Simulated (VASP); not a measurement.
# YbN in VASP: a series of runs, part 2 of 2

VASP 6.6.1.

**4. Single point, PBEsol, collinear spin, ferromagnetic start (atom 1 (Yb) moved 0.05 Å along y)**

INCAR

```
ALGO = Normal
EDIFF = 1E-6
ENCUT = 520
GGA = PS
ISIF = 2
ISMEAR = 0
ISPIN = 2
LASPH = T
LCHARG = F
LMAXMIX = 6
LORBIT = 11
LREAL = F
LWAVE = F
MAGMOM = 0.65 0
NBANDS = 26
NELM = 150
PREC = Accurate
SIGMA = 0.05
```

KPOINTS

```
k-points
0
Gamma
  12 12 10
```

POSCAR

```
YbN
1.0
    3.2599928815      0.0000000000      0.0000000000
   -1.6299964407      2.8232366515      0.0000000000
    0.0000000000      0.0000000000      2.9656818206
Yb N
1 1
Direct
    0.0088550848      0.0177101696      0.0000000000
    0.6666666667      0.3333333333      0.5000000000
```

Potentials or basis: VASP PAW PBE potentials, release 64 (Yb, N).

On the command line:

```
> cat potpaw_PBE.64/Yb/POTCAR potpaw_PBE.64/N/POTCAR > POTCAR
> mpirun -np 1 vasp_std > vasp.out
```

OUTCAR:

```text
EDIFF = 1E-6
   ENCUT = 520
   GGA = PS
   ISIF = 2
   ISMEAR = 0
   ISPIN = 2
   LASPH = T
   LORBIT = 11
   LREAL = F
   NELM = 150
   PREC = Accurate

 ion  position               nearest neighbor table
   1  0.009  0.018  0.000-   2 2.38   2 2.38   2 2.38   2 2.38   2 2.44   2 2.44
   2  0.667  0.333  0.500-   1 2.38   1 2.38   1 2.38   1 2.38   1 2.44   1 2.44

  LATTYP: Found a hexagonal cell.
 ALAT       =     3.2599928815
 C/A-ratio  =     0.9097203363

  Lattice vectors:

[... 1608 lines left out ...]

 VOLUME and BASIS-vectors are now :
 -----------------------------------------------------------------------------
  energy-cutoff  :      520.00
  volume of cell :       27.30
      direct lattice vectors                 reciprocal lattice vectors
     3.259992882  0.000000000  0.000000000     0.306749136  0.177101696  0.000000000
    -1.629996441  2.823236651  0.000000000     0.000000000  0.354203393  0.000000000
     0.000000000  0.000000000  2.965681821     0.000000000  0.000000000  0.337190589

 POSITION                                       TOTAL-FORCE (eV/Angst)
 -----------------------------------------------------------------------------------
      0.00000      0.05000      0.00000        -0.000000     -0.157362      0.000000
      1.63000      0.94108      1.48284         0.000000      0.157362      0.000000
 -----------------------------------------------------------------------------------
    total drift:                               -0.000000      0.000001      0.000000

  FREE ENERGIE OF THE ION-ELECTRON SYSTEM (eV)
  ---------------------------------------------------
  free  energy   TOTEN  =       -14.3643855293 eV

  energy  without entropy=      -14.3608234234  energy(sigma->0) =      -14.36260448

 total charge

# of ion       s       p       d       f       tot
--------------------------------------------------
    1        2.178   6.135   0.652  13.337  22.302
    2        1.247   2.383   0.000   0.000   3.630
--------------------------------------------------
tot          3.425   8.518   0.652  13.337  25.932

 magnetization (x)

# of ion       s       p       d       f       tot
--------------------------------------------------
    1       -0.002   0.004   0.024   0.556   0.583
    2        0.006   0.199   0.000   0.000   0.204
--------------------------------------------------
tot          0.004   0.203   0.024   0.556   0.787
```

OSZICAR:

```text
N       E                     dE             d eps       ncg     rms          rms(c)
DAV:   1     0.162020378013E+03    0.16202E+03   -0.96894E+03 38848   0.755E+03
DAV:   2     0.510234158458E+01   -0.15692E+03   -0.14247E+03 35512   0.742E+02
DAV:   3    -0.142383240060E+02   -0.19341E+02   -0.18653E+02 32598   0.127E+02
[... 17 lines left out ...]
DAV:  21    -0.143643798357E+02   -0.85742E-06   -0.80736E-05 45714   0.195E-01    0.673E-02
DAV:  22    -0.143643849447E+02   -0.51090E-05   -0.90164E-06 46434   0.126E-01    0.764E-02
DAV:  23    -0.143643883122E+02   -0.33676E-05   -0.65751E-06 39174   0.115E-01    0.476E-02
DAV:  24    -0.143643855109E+02    0.28013E-05   -0.30368E-06 24882   0.129E-01    0.319E-02
DAV:  25    -0.143643855293E+02   -0.18353E-07   -0.11598E-06 24432   0.196E-02
   1 F= -.14364386E+02 E0= -.14362604E+02  d E =-.356211E-02  mag=     0.8711
```

stdout:

```text
POSCAR found type information on POSCAR YbN
 POSCAR found :  2 types and       2 ions
 scaLAPACK will be used
 -----------------------------------------------------------------------------
|                                                                             |
|                                                                             |
|     You enforced a specific xc type in the INCAR file but a different       |
|     I HOPE YOU KNOW WHAT YOU ARE DOING!                                     |
|                                                                             |
 -----------------------------------------------------------------------------

 LDA part: xc-table for (Slater+PW92), standard interpolation
 POSCAR, INCAR and KPOINTS ok, starting setup
 FFT: planning ... GRIDC
 FFT: planning ... GRID_SOFT
 FFT: planning ... GRID
 WAVECAR not read
 entering main loop
```

Run time: 6.2 min. Hardware: 1 thread of AMD EPYC 9R45 (Zen 5), shared host; peak memory 0.36 GiB.

What came out:

- Free energy: -14.3644 eV
- Pressure: 0.6 GPa
- Largest force: 0.157 eV/Å
- Net moment: 0.87 μB per cell
- Site moments: Yb +0.58; N +0.20 μB
- Valence electrons inside the program's atomic spheres: Yb 22.30; N 3.63

Forces in eV/Å, atoms in the order of the input:
```
Yb   0.000 -0.157  0.000
N    0.000  0.157  0.000
```

Stress tensor (GPa, compression positive):
```
0.82 0.00 0.00
0.00 0.17 0.00
0.00 0.00 0.82
```

Caveat: the cell differs from its parent crystal (atom 1 (Yb) moved 0.05 Å along y); the PAW data sets were made with another functional, which shifts forces and pressure a little; spin-orbit coupling is left out, which moves the levels of the heavy elements. The state reached can hang on the start; a lower one may exist.

**5. Overview**

```tsv
cell	gap on the mesh (eV)	pressure (GPa)	moment (μB)	largest force (eV/Å)
a = 3.260, b = 3.260, c = 2.966 Å, angles 90.0, 90.0, 120.0°, 2 atoms, atomic positions A	none	0.8	0.88	-
a = 3.260, b = 3.260, c = 2.966 Å, angles 88.5, 90.0, 120.0°, 2 atoms, atomic positions A	none	0.6	0.88	0.01
a = 3.260, b = 3.260, c = 2.966 Å, angles 90.0, 90.0, 120.0°, 2 atoms, atomic positions B	none	0.6	0.87	0.16
```

Alike in all rows: task single point; level PBEsol; potentials or basis VASP PAW PBE potentials, release 64 (Yb, N); spin collinear, ferromagnetic start; k mesh 12 × 12 × 10; cutoff (eV) 520; smearing gaussian 0.05 eV.

Caveats: the PAW data sets were made with another functional, which shifts forces and pressure a little; spin-orbit coupling is left out, which moves the levels of the heavy elements.

Total energies depend on the potentials used, so only differences within one code and one set of settings carry meaning.
